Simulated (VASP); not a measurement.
A run of VASP 6.6.1 is set up as follows.

Contents of POSCAR:

```
Mn
1.0
   -1.3825610859      1.3825610859      1.3825610859
    1.3825610859     -1.3825610859      1.3825610859
    1.3825610859      1.3825610859     -1.3825610859
Mn
1
Direct
    0.0000000000      0.0000000000      0.0000000000
```

File INCAR.step1:

```
SYSTEM = Mn
PREC     = Accurate       ! precision mode
ENCUT    = 520            ! plane-wave cutoff, eV
ISMEAR   = -1             ! smearing method
SIGMA    = 0.1            ! smearing width, eV
LREAL    = .FALSE.        ! projectors in reciprocal space
LASPH    = .TRUE.         ! aspherical terms in the spheres
NELM     = 60             ! most SCF steps
NBANDS   = 12             ! bands
GGA      = PE             ! functional
ALGO     = Normal         ! electronic algorithm
EDIFF    = 1E-4           ! SCF threshold, eV
LWAVE    = .TRUE.         ! write WAVECAR
LCHARG   = .FALSE.        ! write CHGCAR
```

The input INCAR.step2:

```
SYSTEM = Mn
PREC     = Accurate       ! precision mode
ENCUT    = 520            ! plane-wave cutoff, eV
EDIFF    = 1E-6           ! SCF threshold, eV
ISMEAR   = -1             ! smearing method
SIGMA    = 0.1            ! smearing width, eV
LREAL    = .FALSE.        ! projectors in reciprocal space
LASPH    = .TRUE.         ! aspherical terms in the spheres
NELM     = 60             ! most SCF steps
ALGO     = Normal         ! electronic algorithm
ISIF     = 2              ! what is computed and relaxed
LWAVE    = .FALSE.        ! write WAVECAR
LCHARG   = .TRUE.         ! write CHGCAR
METAGGA  = R2SCAN         ! meta-GGA
LMIXTAU  = .TRUE.       
LELF     = .TRUE.         ! ELF
LVHAR    = .TRUE.       
NBANDS   = 12             ! bands
ISTART   = 1
```

Contents of KPOINTS:

```
regular mesh
0
G
  17 17 17
  0 0 0
```

Potentials or basis: VASP PAW PBE potentials, release 64 (Mn_pv).

Command:

```console
$ cat potpaw_PBE.64/Mn_pv/POTCAR > POTCAR
$ cp INCAR.step1 INCAR
$ mpirun -np 1 vasp_std > vasp.out
$ cp INCAR.step2 INCAR
$ mpirun -np 1 vasp_std > vasp.out
```

Problem. What does it give for the pressure?

Solution. -1.3 GPa.

Caveat: the PAW data sets were made with another functional, which shifts forces and pressure a little; the run has no spin polarisation. Spin polarisation is off, so any magnetic state and its effect on volume and gap are missing.

Cost: the r2SCAN single point behind this took 61 s of wall time on one MPI rank of Intel Xeon 6975P-C. The host was shared, so the time is rough.
